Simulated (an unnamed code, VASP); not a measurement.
As: VASP beside the unnamed code

Contents of POSCAR:

```
As
1.0
    3.5493585356      0.0000000000      0.0000000000
   -1.7746792678      3.0738346590      0.0000000000
    0.0000000000      0.0000000000     23.2200000000
As
2
Direct
    0.3333333333      0.6666666667      0.6208335815
    0.0000000000      0.0000000000      0.6800060073
```

File INCAR.step1:

```
PREC = Accurate
ENCUT = 440
ISMEAR = 0
SIGMA = 0.04
LREAL = F
LASPH = T
NELM = 120
LDIPOL = T
IDIPOL = 3
DIPOL = 0.5 0.5 0.650
NBANDS = 12
GGA = PE
ALGO = Normal
EDIFF = 1E-5
LWAVE = T
LCHARG = F
GGA_COMPAT = F
NELMDL = -8
```

File INCAR.step2:

```
PREC = Accurate
ENCUT = 440
EDIFF = 1E-6
ISMEAR = 0
SIGMA = 0.04
LREAL = F
LASPH = T
NELM = 120
ALGO = Normal
ISIF = 2
LWAVE = F
LCHARG = F
LDIPOL = T
IDIPOL = 3
DIPOL = 0.5 0.5 0.650
METAGGA = R2SCAN
LMIXTAU = T
LUSE_VDW = T
IVDW_NL = 2
BPARAM = 11.95
CPARAM = 0.0093
NBANDS = 12
ISTART = 1
GGA_COMPAT = F
```

Contents of KPOINTS:

```
regular mesh
0
Gamma
  12 12 1
```

Input for the unnamed code:

```yaml
crystal:
  lattice:
    - [3.5493585356, 0.0, 0.0]
    - [-1.7746792678, 3.073834659, 0.0]
    - [0.0, 0.0, 23.22]
  atoms:
    - { symbol: As, position: [0.3333333333, 0.6666666667, 0.6208335815] }
    - { symbol: As, position: [0.0, 0.0, 0.6800060073] }
basis:
  ecutwfc: 500
kpoints:
  mp_grid: { grid: [12, 12, 1] }
hamiltonian:
  xc: r2scan
  dispersion: rvv10
  pseudopotentials: { kind: paw, paw: { folder: soft_1 } }
scf:
  occupations: { method: gaussian, width: 0.04 }
  n_extra_bands: 6
  max_iter: 160
output:
  forces: true
  eigenvalues: true
  write_density: true
  write_potential: true
  elf: true
  volumetric_format: npy
efield:
  axis: 3
  dipole_correction: true
```

Alike in both runs: task single point; functional r2SCAN; dispersion rVV10; k mesh 12 × 12 × 1; occupations gaussian, width 0.04 eV; no spin polarisation.

|  | VASP | unnamed code |
| --- | --- | --- |
| version | VASP 6.6.1 | unnamed code |
| potentials or method | VASP PAW PBE potentials, release 64 (As) | scalar-relativistic, plane waves, PAW |
| plane-wave cutoff (eV) | 440 | 500 |
| valence electrons in the cell | 10 | 30 |

The unnamed code gave:

| Item | Value |
| --- | --- |
| gap on the k mesh at the Fermi level (eV) | 1.90 |
| least direct gap on the mesh (eV) | 2.51 |
| rms of the force components (eV/Å) | 0.002 |

Estimate VASP's values.

gap on the k mesh at the Fermi level (eV): 1.91; least direct gap on the mesh (eV): 2.48; rms of the force components (eV/Å): 0.061.

VASP's potentials were made for PBE, not for r2SCAN. Atom by atom the forces differ by 0.059 eV/Å (rms over components). VASP's potentials hold 10 valence electrons a cell and the unnamed code's 30, so a difference there can come from the potentials and not from the codes. The unnamed code's warnings: xc potential rough in thin density.

Run times:

|  | VASP | unnamed code |
| --- | --- | --- |
| wall time | not given | 24 s |
| run on | 1 core | 2 threads |
| processor | Intel Xeon 8481C | Arm Neoverse V1 |
| launch command | `mpirun -np 1 vasp_std > vasp.out` | `dft run input.yaml --threads 2 --pin off --max-ram 5120MiB --backend cpu --events-out ev --progress --plain --runs-dir out` |

Each time is that of a single run on a shared host, so it is rough. A run may also have computed things that aren't shown. The unnamed code was a development build.
